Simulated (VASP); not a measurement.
# LiSi15C15 (a cell with a defect) in VASP: a series of runs

The runs below take LiSi15C15 (a cell with a defect) through single point, with LDA, PBE.

Everything below comes from runs of VASP 6.6.1. Logs are shortened: lines on timing, memory, paths and dates and some standing lists are left out, and cuts for length are marked.

### Step 1. The cell of the first run

The cell holds a defect, 31 atoms: a = 7.586 Å, b = 7.586 Å, c = 7.586 Å, α = 109.47°, β = 109.47°, γ = 109.47°.

### Step 2. Single point, LDA

INCAR reads:

```
SYSTEM = LiSi15C15
  PREC = Accurate
  ENCUT = 650
  EDIFF = 1E-6
  ISMEAR = -1
  SIGMA = 0.01
  LREAL = Auto
  LASPH = .TRUE.
  NELM = 120
  ALGO = Normal
  ISIF = 2
  LWAVE = .FALSE.
  LCHARG = .FALSE.
  NBANDS = 82
  NELECT = 122.0
  GGA_COMPAT = .FALSE.
```

KPOINTS reads:

```
Automatic mesh
0
Gamma
  1 1 1
  0.25 0.25 0.25
```

POSCAR reads:

```
LiSi15C15
1.0
   -4.3797049997      4.3797049997     -4.3797049997
    4.3797049997      4.3797049997      4.3797049997
    4.3797049997     -4.3797049997     -4.3797049997
Si Li C
15 1 15
Direct
   -0.0029868249     -0.0024490340      0.7407375049
    0.0001685985      0.2506568389      0.4989256252
    0.0005505322      0.4994740974      0.2503351822
   -0.0022832176      0.7405890741     -0.0022314272
    0.2500682676      0.0008659401      0.4988247787
    0.2497574575      0.4989529443      0.0012406818
    0.2504337059      0.7499938433      0.7499011638
    0.4988475368      0.0012726982      0.2502574300
    0.4984336226      0.2503303337      0.0012054279
    0.4996985021      0.5003923562      0.7498856279
    0.4989307175      0.7492133999      0.4992813470
    0.7399972114     -0.0016965382     -0.0022413921
    0.7494481277      0.2510977527      0.7499491746
    0.7484447314      0.4994276022      0.4991295390
    0.7497862778      0.7503649725      0.2510981894
    0.2225990384      0.2228578814      0.2211959098
   -0.0014557455      0.2502355497      0.7533600342
    0.0021676585      0.5018878334      0.5015936110
   -0.0014196183      0.7537335671      0.2500426252
    0.2496713878     -0.0008419329      0.7532662893
    0.2507057264      0.2514690544      0.5252150403
    0.2501203767      0.5236707768      0.2511669824
    0.2498657079      0.7533483177     -0.0009026826
    0.5012837570      0.0028695558      0.5015540594
    0.5228645410      0.2507323207      0.2510682649
    0.5011301006      0.5017381624      0.0030430660
    0.5014060351      0.7501743675      0.7498793818
    0.7530869994     -0.0008673603      0.2500100884
    0.7527314799      0.2504680142     -0.0009392820
    0.7494938344      0.5020981546      0.7498786610
    0.7491973380      0.7498270965      0.5015519468
```

Potentials or basis: VASP PAW LDA potentials, release 64 (Si, Li_sv, C).

Run with:

```console
$ cat potpaw_LDA.64/Si/POTCAR potpaw_LDA.64/Li_sv/POTCAR potpaw_LDA.64/C/POTCAR > POTCAR
$ mpirun -np 1 vasp_std > vasp.out
```

OUTCAR:

```text
SYSTEM = LiSi15C15
   PREC = Accurate
   ENCUT = 650
   EDIFF = 1E-6
   ISMEAR = -1
   LREAL = Auto
   LASPH = .TRUE.
   NELM = 120
   ISIF = 2
   NELECT = 122.0

 ion  position               nearest neighbor table
   1  0.997  0.998  0.741-  31 1.86  20 1.88  17 1.88  15 3.03   2 3.07   5 3.07  11 3.09  14 3.09
                             7 3.10  13 3.10   6 3.11   9 3.11
   2  0.000  0.251  0.499-  21 1.84  28 1.89  18 1.89  17 1.94   1 3.07   3 3.08   7 3.09  10 3.09
                             5 3.10  15 3.10  14 3.10  12 3.10   8 3.11  13 3.11   6 3.11
   3  0.001  0.499  0.250-  22 1.84  29 1.89  18 1.90  19 1.93   4 3.06   2 3.08   6 3.09  11 3.09
                             7 3.09  13 3.10  14 3.10  12 3.11   5 3.11  15 3.11   9 3.11
   4  0.998  0.741  0.998-  30 1.86  23 1.88  19 1.88  13 3.03   6 3.06   3 3.06  10 3.09  14 3.09
                             7 3.10   5 3.10   8 3.10  15 3.11
   5  0.250  0.001  0.499-  21 1.84  19 1.89  24 1.89  20 1.94   1 3.07   8 3.08  13 3.09  10 3.09
                             2 3.10  15 3.10  11 3.10   4 3.10   3 3.11   7 3.11   9 3.11
   6  0.250  0.499  0.001-  22 1.84  17 1.89  26 1.90  23 1.94   4 3.06   9 3.08  11 3.08   3 3.09
                            15 3.10  13 3.10  10 3.10   1 3.11   2 3.11   8 3.11   7 3.11
   7  0.250  0.750  0.750-  18 1.88  23 1.88  20 1.88  27 1.90  12 3.03  10 3.09  11 3.09   2 3.09
                             3 3.09   9 3.10   8 3.10   4 3.10   1 3.10   5 3.11  14 3.11   6 3.11
   8  0.499  0.001  0.250-  25 1.84  23 1.89  24 1.90  28 1.93  12 3.06   5 3.08   9 3.09  14 3.09
                            13 3.10   7 3.10  11 3.10   4 3.10   2 3.11  15 3.11   6 3.11
   9  0.498  0.250  0.001-  25 1.84  20 1.89  26 1.90  29 1.93  12 3.06   6 3.08  14 3.08   8 3.09
                            15 3.10   7 3.10  10 3.11   1 3.11   3 3.11  13 3.11   5 3.11
  10  0.500  0.500  0.750-  21 1.84  27 1.89  30 1.89  26 1.91  12 3.08   4 3.09   7 3.09  13 3.09
                            11 3.09  14 3.09   5 3.09   2 3.09  15 3.10   6 3.10   9 3.11
  11  0.499  0.749  0.499-  22 1.83  31 1.89  27 1.89  24 1.91   6 3.08   1 3.09   3 3.09  12 3.09
                            15 3.09   7 3.09  14 3.09  10 3.09   5 3.10   8 3.10  13 3.11
  12  0.740  0.998  0.998-  27 1.86  29 1.88  28 1.88   7 3.03   9 3.06   8 3.06  10 3.08  11 3.09
                            13 3.10   2 3.10   3 3.11  15 3.11
  13  0.749  0.251  0.750-  29 1.88  24 1.88  17 1.88  30 1.90   4 3.03  10 3.09  14 3.09   5 3.09
                             8 3.10   6 3.10   3 3.10  12 3.10   1 3.10   2 3.11  11 3.11   9 3.11
  14  0.748  0.499  0.499-  25 1.83  31 1.89  30 1.89  18 1.91   9 3.08   8 3.09   1 3.09   4 3.09
                            15 3.09  13 3.09  11 3.09  10 3.09   2 3.10   3 3.10   7 3.11
  15  0.750  0.750  0.251-  19 1.88  28 1.88  26 1.88  31 1.90   1 3.03  14 3.09  11 3.09   6 3.10
                             9 3.10   5 3.10   2 3.10  10 3.10   4 3.11  12 3.11   3 3.11   8 3.11
  16  0.223  0.223  0.221-  25 2.14  22 2.15  21 2.17
  17  0.999  0.250  0.753-   1 1.88  13 1.88   6 1.89   2 1.94
  18  0.002  0.502  0.502-   7 1.88   2 1.89   3 1.90  14 1.91
  19  0.999  0.754  0.250-   4 1.88  15 1.88   5 1.89   3 1.93
  20  0.250  0.999  0.753-   1 1.88   7 1.88   9 1.89   5 1.94
  21  0.251  0.251  0.525-  10 1.84   2 1.84   5 1.84  16 2.17
  22  0.250  0.524  0.251-  11 1.83   3 1.84   6 1.84  16 2.15
  23  0.250  0.753  0.999-   4 1.88   7 1.88   8 1.89   6 1.94
  24  0.501  0.003  0.502-  13 1.88   5 1.89   8 1.90  11 1.91
  25  0.523  0.251  0.251-  14 1.83   8 1.84   9 1.84  16 2.14
  26  0.501  0.502  0.003-  15 1.88   6 1.90   9 1.90  10 1.91
  27  0.501  0.750  0.750-  12 1.86  10 1.89  11 1.89   7 1.90
  28  0.753  0.999  0.250-  12 1.88  15 1.88   2 1.89   8 1.93
  29  0.753  0.250  0.999-  12 1.88  13 1.88   3 1.89   9 1.93
  30  0.749  0.502  0.750-   4 1.86  10 1.89  14 1.89  13 1.90
  31  0.749  0.750  0.502-   1 1.86  11 1.89  14 1.89  15 1.90

  LATTYP: Found a body centered cubic cell.
 ALAT       =     8.7594099994

  Lattice vectors:

 A1 = (  -4.3797049997,   4.3797049997,  -4.3797049997)
 A2 = (   4.3797049997,   4.3797049997,   4.3797049997)
 A3 = (   4.3797049997,  -4.3797049997,  -4.3797049997)

Analysis of symmetry for initial positions (statically):
=====================================================================
 Subroutine PRICEL returns:
 Original cell was already a primitive cell.

 Routine SETGRP: Setting up the symmetry group for a
 body centered cubic supercell.

 Subroutine GETGRP returns: Found  1 space group operations
 (whereof  1 operations were pure point group operations)
 out of a pool of 48 trial point group operations.

The static configuration has the point symmetry C_1 .

Analysis of symmetry for dynamics (positions and initial velocities):
=====================================================================
 Subroutine PRICEL returns:
 Original cell was already a primitive cell.

 Routine SETGRP: Setting up the symmetry group for a
 body centered cubic supercell.

 Subroutine GETGRP returns: Found  1 space group operations
 (whereof  1 operations were pure point group operations)
 out of a pool of 48 trial point group operations.

[... 100 lines left out ...]
     0.114162940  0.000000000 -0.114162940     0.000000000  0.000000000  1.000000000

  Length of vectors
     0.161450778  0.161450778  0.161450778

  Shift w.r.t. Gamma in fractional coordinates (k-lattice)
     0.250000000  0.250000000  0.250000000

 Subroutine IBZKPT returns following result:
 ===========================================

 Found      1 irreducible k-points:

 Following reciprocal coordinates:
            Coordinates               Weight
  0.250000  0.250000  0.250000      2.000000
   k-points           NKPTS =      1   k-points in BZ     NKDIM =      1   number of bands    NBANDS=     82
   number of dos      NEDOS =    301   number of ions     NIONS =     31
   total plane-waves  NPLWV = 262144
   dimension x,y,z NGX =    64 NGY =   64 NGZ =   64
   dimension x,y,z NGXF=   128 NGYF=  128 NGZF=  128
   ions per type =              15   1  15
   NGX,Y,Z   is equivalent  to a cutoff of  14.03, 14.03, 14.03 a.u.
   NGXF,Y,Z  is equivalent  to a cutoff of  28.05, 28.05, 28.05 a.u.
 SYSTEM =  LiSi15C15
   PREC   = accura    normal or accurate (medium, high low for compatibility)
   ISTART =      0    job   : 0-new  1-cont  2-samecut
   ICHARG =      2    charge: 1-file 2-atom 10-const
   ISPIN  =      1    spin polarized calculation?
   LNONCOLLINEAR =      F non collinear calculations
   LSORBIT =      F    spin-orbit coupling
   LASPH  =      T    aspherical Exc in radial PAW
   ENCUT  =  650.0 eV  47.77 Ry    6.91 a.u.  15.77 15.77 15.77*2*pi/ulx,y,z
   NELM   =    120;   NELMIN=  2; NELMDL= -5     # of ELM steps
   EDIFF  = 0.1E-05   stopping-criterion for ELM
   LREAL  =      T    real-space projection
   EDIFFG = 0.1E-04   stopping-criterion for IOM
   NSW    =      0    number of steps for IOM
   IBRION =     -1    ionic relax: 0-MD 1-quasi-New 2-CG
   NFREE  =      0    steps in history (QN), initial steepest desc. (CG)
   ISIF   =      2    stress and relaxation
   ISYM   =      2    0-nonsym 1-usesym 2-fastsym
   POTIM  = 0.5000    time-step for ionic-motion
   TEBEG  =    0.0;   TEEND  =   0.0 temperature during run
   PSTRESS=    0.0 pullay stress
   NELECT =     122.0000    total number of electrons
   NUPDOWN=      -1.0000    fix difference up-down
   EMIN   =  10.00;   EMAX   =-10.00  energy-range for DOS
   EFERMI =   0.00;   METHOD = LEGACY
   ISMEAR =    -1;   SIGMA  =   0.01  broadening in eV -4-tet -1-fermi 0-gaus
   EFERMI_NEDOS =   21; number of points for ismear=-14 and -15
   IALGO  =     38    algorithm
   IMIX   =      4    mixing-type and parameters
     AMIX     =   0.40;   BMIX     =  1.00
     AMIX_MAG =   1.60;   BMIX_MAG =  1.00
  volume/ion in A,a.u.               =      10.84        73.15
  Fermi-wavevector in a.u.,A,eV,Ry     =   1.167876  2.206965 18.557441  1.363933
  Thomas-Fermi vector in A             =   2.304370
   LORBIT       =      0    0 simple, 1 ext, 2 COOP (PROOUT), +10 PAW based schemes
   GGA     = CA    functional components
   LHFCALC =     F    Hartree Fock is set to
   AEXX    =    0.0000 exact exchange contribution
   IVDW    =     0    specifies the selected vdW correction
   LEPSILON=     F    determine dielectric tensor
   LRPA    =     F    only Hartree local field effects (RPA)
 non-spin polarized calculation
  energy-cutoff  :      650.00
  volume of cell :      336.04
 maximum number of plane-waves:     12644
 NGX is ok and might be reduce to    64

 number of electron     122.0000001 magnetization

 Free energy of the ion-electron system (eV)
  ---------------------------------------------------
  ext. energy  EPLUGINS =         0.00000000
  ---------------------------------------------------
  free energy    TOTEN  =      -252.90295862 eV

  energy without entropy =     -252.87537708  energy(sigma->0) =     -252.88916785

 E-fermi :   7.5540     XC(G=0): -11.2210

 val. band max:        7.5522957613   @ k =   0.2500   0.2500   0.2500
 cond. band min:       7.5557001005   @ k =   0.2500   0.2500   0.2500
 fundamental gap:      0.0034043392
 Fermi energy:         7.5539979309

 k-point     1 :       0.2500    0.2500    0.2500
  band No.  band energies     occupation
      1     -35.8309      2.00000
      2      -6.7257      2.00000
      3      -6.7249      2.00000
      4      -6.6286      2.00000
      5      -6.0310      2.00000
      6      -4.0624      2.00000
[... 65 lines left out ...]
     72      11.5981      0.00000
     73      11.6089      0.00000
 [bands above 73 left out]

------------------------ aborting loop because EDIFF is reached ----------------------------------------

  FORCE on cell =-STRESS in cart. coord.  units (eV):
  Direction    XX          YY          ZZ          XY          YZ          ZX
  --------------------------------------------------------------------------------------
  -------------------------------------------------------------------------------------
  Total      -22.2741405    -23.0202307    -22.3896552      2.3753913     -2.4707842     -1.8752850
  in kB     -106.1981540   -109.7553468   -106.7489028     11.3253383    -11.7801504     -8.9409425
  external PRESSURE =    -107.5674679 kB  Pullay stress =       0.0000000 kB

 VOLUME and BASIS-vectors are now :
 -----------------------------------------------------------------------------
  energy-cutoff  :      650.00
  volume of cell :      336.04
      direct lattice vectors                 reciprocal lattice vectors
    -4.379705000  4.379705000 -4.379705000     0.000000000  0.114162940 -0.114162940
     4.379705000  4.379705000  4.379705000     0.114162940  0.114162940  0.000000000
     4.379705000 -4.379705000 -4.379705000     0.114162940  0.000000000 -0.114162940

 POSITION                                       TOTAL-FORCE (eV/Angst)
 -----------------------------------------------------------------------------------
      3.24657      5.49139     -3.24186        -0.122057      0.135078      0.128430
      3.28221     -1.08661     -1.08808        -0.002475      0.002378     -0.032430
      3.28153      1.09357      1.08874        -0.001507      0.011038     -0.001857
      3.24379      3.24333     -5.49608        -0.113497     -0.123717     -0.099352
      1.09327     -1.08569     -3.27614         0.041190     -0.000509      0.001480
      1.09684      3.27370      1.08597         0.013500      0.009532      0.001513
[... 23 lines left out ...]
      2.20073      2.19736     -4.36777         0.003570      0.009562     -0.022006
      2.19941      4.36864     -2.19389         0.017370      0.015000     -0.019956
 -----------------------------------------------------------------------------------
    total drift:                               -0.014340     -0.005147     -0.003851

  FREE ENERGIE OF THE ION-ELECTRON SYSTEM (eV)
  ---------------------------------------------------
  free  energy   TOTEN  =      -252.9029586194 eV

  energy  without entropy=     -252.8753770783  energy(sigma->0) =     -252.88916785
```

Run time: 3.2 min. Hardware: 1 thread of Intel Xeon 8481C, shared host; peak memory 0.43 GiB.

What came out:

| Quantity | Value |
| --- | --- |
| Free energy | -252.9030 eV |
| Largest force | 0.223 eV/Å |

Forces on the atoms (eV/Å):
```
Si  -0.122  0.135  0.128
Si  -0.002  0.002 -0.032
Si  -0.002  0.011 -0.002
Si  -0.113 -0.124 -0.099
Si   0.041 -0.001  0.001
Si   0.013  0.010  0.002
Si   0.003  0.012 -0.002
Si  -0.007  0.010 -0.008
Si   0.005 -0.001 -0.013
Si  -0.022 -0.028  0.021
Si  -0.010 -0.019  0.019
Si   0.112 -0.120  0.110
Si   0.004  0.009  0.000
Si  -0.013 -0.018  0.001
Si  -0.003  0.000  0.010
Li   0.048  0.028 -0.044
C   -0.006 -0.007  0.002
C    0.003 -0.006  0.009
C   -0.016 -0.009 -0.009
C    0.000 -0.009  0.007
C    0.056 -0.067 -0.065
C    0.071  0.082  0.077
C   -0.007 -0.009 -0.005
C   -0.008 -0.004 -0.004
C   -0.082  0.086 -0.067
C   -0.001  0.011 -0.001
C    0.017  0.013 -0.012
C    0.012 -0.005  0.017
C    0.007 -0.007  0.003
C    0.004  0.010 -0.022
C    0.017  0.015 -0.020
```

Caveat: the k points lie up to 1.01 Å⁻¹ apart, too coarse for converged energies, forces and pressures; the cell carries a net charge on a neutralising background, which shifts energy and pressure; the cell is charged against a uniform background, so pressure and absolute levels hang on convention.

(Part 1 of 2 ends here.)
